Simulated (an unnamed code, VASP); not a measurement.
Two plane-wave programs on CsPbI2Br

The input POSCAR:

```
CsPbI2Br
1.0
    6.3008198862      0.0000000000      0.0000000000
    0.0000000000      6.3008198862      0.0000000000
    0.0000000000      0.0000000000      5.8643972760
Cs Pb I Br
1 1 2 1
Direct
    0.5000000000      0.5000000000      0.5000000000
    0.0000000000      0.0000000000      0.0000000000
    0.0000000000      0.5000000000      0.0000000000
    0.5000000000      0.0000000000      0.0000000000
    0.0000000000      0.0000000000      0.5000000000
```

Contents of INCAR.step1:

```
PREC = Accurate
ENCUT = 520
ISMEAR = 0
SIGMA = 0.01
LREAL = F
LASPH = T
NELM = 80
NBANDS = 30
GGA = PE
ALGO = Normal
EDIFF = 1E-4
LWAVE = T
LCHARG = F
```

File INCAR.step2:

```
PREC = Accurate
ENCUT = 520
EDIFF = 1E-7
ISMEAR = 0
SIGMA = 0.01
LREAL = F
LASPH = T
NELM = 80
ALGO = Normal
ISIF = 2
LWAVE = F
LCHARG = F
METAGGA = R2SCAN
LMIXTAU = T
NBANDS = 30
ISTART = 1
```

File KPOINTS:

```
regular mesh
0
Gamma
  4 4 4
```

Input for the unnamed code:

```yaml
crystal:
  lattice:
    - [6.3008198862, 0.0, 0.0]
    - [0.0, 6.3008198862, 0.0]
    - [0.0, 0.0, 5.864397276]
  atoms:
    - { symbol: Cs, position: [0.5, 0.5, 0.5] }
    - { symbol: Pb, position: [0.0, 0.0, 0.0] }
    - { symbol: I, position: [0.0, 0.5, 0.0] }
    - { symbol: I, position: [0.5, 0.0, 0.0] }
    - { symbol: Br, position: [0.0, 0.0, 0.5] }
kpoints:
  mp_grid: { grid: [4, 4, 4] }
hamiltonian:
  xc: r2scan
scf:
  occupations: { method: fixed }
  n_extra_bands: 5
output:
  forces: true
  stress: true
  eigenvalues: true
```

Alike in both runs: task single point; functional r2SCAN; k mesh 4 × 4 × 4; no spin polarisation.

```csv
,VASP,unnamed code
version,VASP 6.6.1,unnamed code
potentials or method,"VASP PAW PBE potentials, release 64 (Cs_sv, Pb_d, I, Br)","plane waves, PAW"
plane-wave cutoff (eV),520,500
occupations,"gaussian, width 0.01 eV",fixed
valence electrons in the cell,44,64
```

```csv
,VASP,unnamed code,unnamed code less VASP
gap on the k mesh at the Fermi level (eV),1.64,1.63,-0.006
pressure (GPa),0.6,0.6,0.00
"traceless stress, the component that is largest in VASP (GPa)",0.05,0.05,-0.007
```

VASP's potentials were made for PBE, not for r2SCAN. VASP's potentials hold 44 valence electrons a cell and the unnamed code's 64, so a difference there can come from the potentials and not from the codes.

Neither program's run includes spin-orbit coupling.

Run times:

|  | unnamed code | VASP |
| --- | --- | --- |
| wall time | 12 s | not given |
| run on | 2 threads | 1 core |
| processor | Arm Neoverse V1 | Intel Xeon Platinum 8559C (Emerald Rapids) |
| launch command | `dft run input.yaml --threads 2 --pin off --max-ram 3686MiB --backend cpu --events-out ev --progress --plain --runs-dir out` | `mpirun -np 1 vasp_std > vasp.out` |

Each time is that of a single run on a shared host, so it is rough. A run may also have computed things that aren't shown. The unnamed code was a development build. These times show the scale of the cost.
